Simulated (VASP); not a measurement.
# B3Pt (P-6m2) in VASP: notebook

B3Pt is run at these levels: PBE; tasks: single point, relaxation of cell and atoms.

Everything below comes from runs of VASP 6.6.1. Logs are shortened: lines on timing, memory, paths and dates and some standing lists are left out, and cuts for length are marked.

## Step 1: The cell of the first run

Symmetry: P-6m2, No. 187, hexagonal system. Conventional cell: a = 2.936 Å, b = 2.936 Å, c = 4.768 Å, α = 90.00°, β = 90.00°, γ = 120.00°. Within 2.1 Å of B (site symmetry 3m) lie 4 B at 1.57 to 1.87 Å. B (site symmetry -6m2) has 6 B at 1.87 Å within 2.5 Å. Within 3.1 Å of Pt (site symmetry -6m2) lie 12 B at 2.33 to 2.93 Å and 6 Pt at 2.94 Å.

The cell was generated, and may not be a known phase.

## Step 2: Single point, PBE

Input file INCAR:

```
SYSTEM = B3Pt
PREC     = Accurate       ! precision mode
ENCUT    = 500            ! plane-wave cutoff, eV
EDIFF    = 1E-6           ! SCF threshold, eV
ISMEAR   = 0              ! smearing method
SIGMA    = 0.1            ! smearing width, eV
LREAL    = .FALSE.        ! projectors in reciprocal space
LASPH    = .TRUE.         ! aspherical terms in the spheres
NELM     = 120            ! most SCF steps
ALGO     = Normal         ! electronic algorithm
ISIF     = 2              ! what is computed and relaxed
LWAVE    = .FALSE.        ! write WAVECAR
LCHARG   = .FALSE.        ! write CHGCAR
GGA      = PE             ! functional
NBANDS   = 18             ! bands
GGA_COMPAT= .FALSE.
```

Input file KPOINTS:

```
regular mesh
0
G
  6 6 4
  0 0 0
```

Input file POSCAR:

```
B3Pt
1.0
    2.9360268245      0.0000000000      0.0000000000
   -1.4680134123      2.5426738162      0.0000000000
    0.0000000000      0.0000000000      4.7678889763
B Pt
3 1
Direct
    0.0000000000      0.0000000000      0.6646918139
    0.0000000000      0.0000000000      0.3353081861
    0.6666666667      0.3333333333      0.5000000000
    0.3333333333      0.6666666667      0.0000000000
```

Potentials or basis: VASP PAW PBE potentials, release 64 (B, Pt).

The run is started by

```bash
> cat potpaw_PBE.64/B/POTCAR potpaw_PBE.64/Pt/POTCAR > POTCAR
> mpirun -np 1 vasp_std > vasp.out
```

OUTCAR:

```text
SYSTEM = B3Pt
   PREC = Accurate
   ENCUT = 500
   EDIFF = 1E-6
   ISMEAR = 0
   LREAL = .FALSE.
   LASPH = .TRUE.
   NELM = 120
   ISIF = 2
   GGA = PE

 ion  position               nearest neighbor table
   1  0.000  0.000  0.665-   2 1.57   3 1.87   3 1.87   3 1.87   4 2.33   4 2.33   4 2.33
   2  0.000  0.000  0.335-   1 1.57   3 1.87   3 1.87   3 1.87   4 2.33   4 2.33   4 2.33
   3  0.667  0.333  0.500-   1 1.87   2 1.87   1 1.87   2 1.87   1 1.87   2 1.87
   4  0.333  0.667  0.000-   1 2.33   2 2.33   1 2.33   2 2.33   1 2.33   2 2.33

  LATTYP: Found a hexagonal cell.
 ALAT       =     2.9360268245
 C/A-ratio  =     1.6239255502

  Lattice vectors:

 A1 = (   2.9360268245,   0.0000000000,   0.0000000000)
 A2 = (  -1.4680134123,   2.5426738162,   0.0000000000)
 A3 = (   0.0000000000,   0.0000000000,   4.7678889763)

Analysis of symmetry for initial positions (statically):
=====================================================================
 Subroutine PRICEL returns:
 Original cell was already a primitive cell.

 Routine SETGRP: Setting up the symmetry group for a
 hexagonal supercell.

 Subroutine GETGRP returns: Found 12 space group operations
 (whereof 12 operations were pure point group operations)
 out of a pool of 24 trial point group operations.

The static configuration has the point symmetry D_3h.

Analysis of symmetry for dynamics (positions and initial velocities):
=====================================================================
 Subroutine PRICEL returns:
 Original cell was already a primitive cell.

 Routine SETGRP: Setting up the symmetry group for a
 hexagonal supercell.

 Subroutine GETGRP returns: Found 12 space group operations
 (whereof 12 operations were pure point group operations)
 out of a pool of 24 trial point group operations.

The dynamic configuration has the point symmetry D_3h.

 Subroutine INISYM returns: Found 12 space group operations
 (whereof 12 operations are pure point group operations),
 and found     1 'primitive' translations

----------------------------------------------------------------------------------------

                                     Primitive cell

  volume of cell :      35.5940

  direct lattice vectors                    reciprocal lattice vectors
     2.936026824  0.000000000  0.000000000     0.340596343  0.196643390  0.000000000
    -1.468013412  2.542673816  0.000000000     0.000000000  0.393286781  0.000000000
     0.000000000  0.000000000  4.767888976     0.000000000  0.000000000  0.209736427

  length of vectors
     2.936026824  2.936026825  4.767888976     0.393286781  0.393286781  0.209736427

  position of ions in fractional coordinates (direct lattice)
     0.000000000  0.000000000  0.664691814
     0.000000000  0.000000000  0.335308186
     0.666666667  0.333333333  0.500000000
     0.333333333  0.666666667  0.000000000

  ion indices of the primitive-cell ions
   primitive index   ion index
                 1           1
                 2           2
                 3           3
                 4           4

----------------------------------------------------------------------------------------

 KPOINTS: regular mesh

Automatic generation of k-mesh.
 Grid dimensions read from file:
 generate k-points for:    6    6    4

 Generating k-lattice:

  Cartesian coordinates                     Fractional coordinates (reciprocal lattice)
     0.056766057  0.032773898  0.000000000     0.166666667  0.000000000  0.000000000
     0.000000000  0.065547797  0.000000000     0.000000000  0.166666667  0.000000000
     0.000000000  0.000000000  0.052434107     0.000000000  0.000000000  0.250000000

  Length of vectors
     0.065547797  0.065547797  0.052434107

  Shift w.r.t. Gamma in fractional coordinates (k-lattice)
     0.000000000  0.000000000  0.000000000

 Subroutine IBZKPT returns following result:
 ===========================================

 Found     21 irreducible k-points:

 Following reciprocal coordinates:
            Coordinates               Weight
  0.000000  0.000000  0.000000      1.000000
  0.166667 -0.000000  0.000000      6.000000
  0.333333  0.000000  0.000000      6.000000
  0.500000 -0.000000  0.000000      3.000000
  0.166667  0.166667  0.000000      6.000000
  0.333333  0.166667  0.000000     12.000000
[... 13 lines left out ...]
  0.333333  0.166667  0.500000     12.000000
  0.333333  0.333333  0.500000      2.000000
   k-points           NKPTS =     21   k-points in BZ     NKDIM =     21   number of bands    NBANDS=     18
   number of dos      NEDOS =    301   number of ions     NIONS =      4
   total plane-waves  NPLWV =  20736
   dimension x,y,z NGX =    24 NGY =   24 NGZ =   36
   dimension x,y,z NGXF=    48 NGYF=   48 NGZF=   72
   ions per type =               3   1
   NGX,Y,Z   is equivalent  to a cutoff of  13.59, 13.59, 12.55 a.u.
   NGXF,Y,Z  is equivalent  to a cutoff of  27.18, 27.18, 25.10 a.u.
 SYSTEM =  B3Pt
   PREC   = accura    normal or accurate (medium, high low for compatibility)
   ISTART =      0    job   : 0-new  1-cont  2-samecut
   ICHARG =      2    charge: 1-file 2-atom 10-const
   ISPIN  =      1    spin polarized calculation?
   LNONCOLLINEAR =      F non collinear calculations
   LSORBIT =      F    spin-orbit coupling
   LASPH  =      T    aspherical Exc in radial PAW
   ENCUT  =  500.0 eV  36.75 Ry    6.06 a.u.   5.35  5.35  8.69*2*pi/ulx,y,z
   NELM   =    120;   NELMIN=  2; NELMDL= -5     # of ELM steps
   EDIFF  = 0.1E-05   stopping-criterion for ELM
   LREAL  =      F    real-space projection
   EDIFFG = 0.1E-04   stopping-criterion for IOM
   NSW    =      0    number of steps for IOM
   IBRION =     -1    ionic relax: 0-MD 1-quasi-New 2-CG
   NFREE  =      0    steps in history (QN), initial steepest desc. (CG)
   ISIF   =      2    stress and relaxation
   ISYM   =      2    0-nonsym 1-usesym 2-fastsym
   POTIM  = 0.5000    time-step for ionic-motion
   TEBEG  =    0.0;   TEEND  =   0.0 temperature during run
   PSTRESS=    0.0 pullay stress
   NELECT =      19.0000    total number of electrons
   NUPDOWN=      -1.0000    fix difference up-down
   EMIN   =  10.00;   EMAX   =-10.00  energy-range for DOS
   EFERMI =   0.00;   METHOD = LEGACY
   ISMEAR =     0;   SIGMA  =   0.10  broadening in eV -4-tet -1-fermi 0-gaus
   EFERMI_NEDOS =   21; number of points for ismear=-14 and -15
   IALGO  =     38    algorithm
   IMIX   =      4    mixing-type and parameters
     AMIX     =   0.40;   BMIX     =  1.00
     AMIX_MAG =   1.60;   BMIX_MAG =  1.00
  volume/ion in A,a.u.               =       8.90        60.05
  Fermi-wavevector in a.u.,A,eV,Ry     =   1.328007  2.509570 23.995277  1.763603
  Thomas-Fermi vector in A             =   2.457277
   LORBIT       =      0    0 simple, 1 ext, 2 COOP (PROOUT), +10 PAW based schemes
   GGA     = PE    functional components
   LHFCALC =     F    Hartree Fock is set to
   AEXX    =    0.0000 exact exchange contribution
   IVDW    =     0    specifies the selected vdW correction
   LEPSILON=     F    determine dielectric tensor
   LRPA    =     F    only Hartree local field effects (RPA)
 non-spin polarized calculation
 Gauss-broadening in eV      SIGMA  =   0.10
  energy-cutoff  :      500.00
  volume of cell :       35.59
 maximum number of plane-waves:       923
 NGX is ok and might be reduce to    24

 number of electron      19.0000001 magnetization

 Free energy of the ion-electron system (eV)
  ---------------------------------------------------
  ext. energy  EPLUGINS =         0.00000000
  ---------------------------------------------------
  free energy    TOTEN  =       -24.96226010 eV

  energy without entropy =      -24.95921090  energy(sigma->0) =      -24.96073550

 E-fermi :   9.3584     XC(G=0): -12.7033

 val. band max:        9.2518264902   @ k =   0.3333   0.3333   0.2500
 cond. band min:       9.4571104574   @ k =   0.1667  -0.0000   0.5000
 fundamental gap:      0.2052839672
 Fermi energy:         9.3583869635

 k-point     1 :       0.0000    0.0000    0.0000
  band No.  band energies     occupation
      1      -5.8011      2.00000
      2       0.4413      2.00000
      3       1.3096      2.00000
      4       4.7398      2.00000
      5       4.7398      2.00000
      6       5.5760      2.00000
[... 10 lines left out ...]
     17      18.4380      0.00000
     18      24.5397      0.00000

 k-point     2 :       0.1667   -0.0000    0.0000
  band No.  band energies     occupation
      1      -5.2744      2.00000
      2       1.1427      2.00000
      3       1.3232      2.00000
      4       4.0815      2.00000
      5       5.2106      2.00000
      6       5.3775      2.00000
[... 10 lines left out ...]
     17      19.1997      0.00000
     18      23.1327      0.00000

 k-point     3 :       0.3333    0.0000    0.0000
  band No.  band energies     occupation
      1      -3.7638      2.00000
      2       1.3488      2.00000
      3       1.6090      2.00000
      4       2.5618      2.00000
      5       5.1242      2.00000
      6       5.5429      2.00000
[... 10 lines left out ...]
     17      20.4721      0.00000
     18      23.0835      0.00000

 k-point     4 :       0.5000   -0.0000    0.0000
  band No.  band energies     occupation
      1      -1.9081      2.00000
      2      -0.6526      2.00000
      3       1.3617      2.00000
      4       2.4332      2.00000
      5       5.3254      2.00000
      6       5.7608      2.00000
[... 10 lines left out ...]
     17      20.0127      0.00000
     18      24.6304      0.00000

 k-point     5 :       0.1667    0.1667    0.0000
  band No.  band energies     occupation
      1      -4.2539      2.00000
      2       1.3905      2.00000
      3       2.2295      2.00000
      4       2.9451      2.00000
      5       4.5060      2.00000
      6       5.1765      2.00000
[... 10 lines left out ...]
     17      19.9351      0.00000
     18      22.7287      0.00000

 k-point     6 :       0.3333    0.1667    0.0000
  band No.  band energies     occupation
      1      -2.3764      2.00000
      2       0.6308      2.00000
      3       1.6073      2.00000
      4       2.8196      2.00000
      5       3.6134      2.00000
      6       4.1476      2.00000
[... 10 lines left out ...]
     17      20.7391      0.00000
     18      23.3601      0.00000

 k-point     7 :       0.3333    0.3333    0.0000
  band No.  band energies     occupation
      1      -1.0756      2.00000
      2       0.7039      2.00000
      3       1.1599      2.00000
      4       2.3777      2.00000
      5       2.7542      2.00000
      6       3.3500      2.00000
[... 10 lines left out ...]
     17      22.7238      0.00000
     18      23.1455      0.00000

 k-point     8 :       0.0000    0.0000    0.2500
  band No.  band energies     occupation
      1      -5.5385      2.00000
      2      -1.2316      2.00000
      3       2.8774      2.00000
      4       4.8331      2.00000
      5       4.8331      2.00000
      6       5.9692      2.00000
[... 10 lines left out ...]
     17      18.4036      0.00000
     18      23.5863      0.00000
[... 166 lines left out ...]
     17      19.7408      0.00000
     18      23.1078      0.00000

 k-point    17 :       0.3333    0.0000    0.5000
  band No.  band energies     occupation
      1      -3.4636      2.00000
      2       0.2392      2.00000
      3       1.9321      2.00000
      4       3.3835      2.00000
      5       4.4282      2.00000
      6       4.4662      2.00000
[... 10 lines left out ...]
     17      20.9148      0.00000
     18      21.9113      0.00000

 k-point    18 :       0.5000   -0.0000    0.5000
  band No.  band energies     occupation
      1      -2.0872      2.00000
      2      -0.0254      2.00000
      3       1.3990      2.00000
      4       3.4592      2.00000
      5       3.8801      2.00000
      6       4.0690      2.00000
[... 10 lines left out ...]
     17      21.9420      0.00000
     18      22.8270      0.00000

 k-point    19 :       0.1667    0.1667    0.5000
  band No.  band energies     occupation
      1      -3.8760      2.00000
      2      -0.2415      2.00000
      3       3.2178      2.00000
      4       3.5711      2.00000
      5       3.6718      2.00000
      6       4.6832      2.00000
[... 10 lines left out ...]
     17      21.2068      0.00000
     18      22.4230      0.00000

 k-point    20 :       0.3333    0.1667    0.5000
  band No.  band energies     occupation
      1      -2.3200      2.00000
      2       0.8014      2.00000
      3       1.5710      2.00000
      4       3.1792      2.00000
      5       3.3565      2.00000
      6       4.1766      2.00000
[... 10 lines left out ...]
     17      21.0181      0.00000
     18      22.1991      0.00000

 k-point    21 :       0.3333    0.3333    0.5000
  band No.  band energies     occupation
      1      -1.2527      2.00000
      2       0.1617      2.00000
      3       2.2739      2.00000
      4       2.4718      2.00000
      5       3.8402      2.00000
      6       3.8989      2.00000
[... 10 lines left out ...]
     17      20.5516      0.00000
     18      20.7926      0.00000

------------------------ aborting loop because EDIFF is reached ----------------------------------------

  FORCE on cell =-STRESS in cart. coord.  units (eV):
  Direction    XX          YY          ZZ          XY          YZ          ZX
  --------------------------------------------------------------------------------------
  -------------------------------------------------------------------------------------
  Total        0.0364486      0.0364486     -0.0763373     -0.0000000      0.0000000     -0.0000000
  in kB        1.6406430      1.6406430     -3.4361359     -0.0000000      0.0000000     -0.0000000
  external PRESSURE =      -0.0516166 kB  Pullay stress =       0.0000000 kB

 VOLUME and BASIS-vectors are now :
 -----------------------------------------------------------------------------
  energy-cutoff  :      500.00
  volume of cell :       35.59
      direct lattice vectors                 reciprocal lattice vectors
     2.936026824  0.000000000  0.000000000     0.340596343  0.196643390  0.000000000
    -1.468013412  2.542673816  0.000000000     0.000000000  0.393286781  0.000000000
     0.000000000  0.000000000  4.767888976     0.000000000  0.000000000  0.209736427

 POSITION                                       TOTAL-FORCE (eV/Angst)
 -----------------------------------------------------------------------------------
      0.00000      0.00000      3.16918         0.000000     -0.000000     -0.007744
      0.00000      0.00000      1.59871         0.000000      0.000000      0.007744
      1.46801      0.84756      2.38394         0.000000      0.000000      0.000000
     -0.00000      1.69512      0.00000        -0.000000      0.000000      0.000000
 -----------------------------------------------------------------------------------
    total drift:                                0.000000     -0.000000     -0.000000

  FREE ENERGIE OF THE ION-ELECTRON SYSTEM (eV)
  ---------------------------------------------------
  free  energy   TOTEN  =       -24.9622601013 eV

  energy  without entropy=      -24.9592108977  energy(sigma->0) =      -24.96073550
```

Wall time 8 s (1 thread of Intel Xeon (Emerald Rapids), shared host); peak memory 0.16 GiB.

What came out:

```
Free energy            : -24.9623 eV
Pressure               : 0.0 GPa
Largest force          : 0.008 eV/Å
Band gap on the k mesh : zero (an odd number of electrons rules out a gap without spin polarisation)
```

Forces on the atoms (eV/Å):
```
B    0.000  0.000 -0.008
B    0.000  0.000  0.008
B    0.000  0.000  0.000
Pt   0.000  0.000  0.000
```

Caveat: the k points lie up to 0.41 Å⁻¹ apart, too coarse for converged energies and pressures of a metal; spin-orbit coupling is left out, which moves the levels of the heavy elements; an odd number of electrons without spin polarisation forces a metal; a magnetic or distorted state may lie lower.

[end of part 1 of 2]

The gap in the log of VASP goes by the Fermi energy; the results here count the filled bands.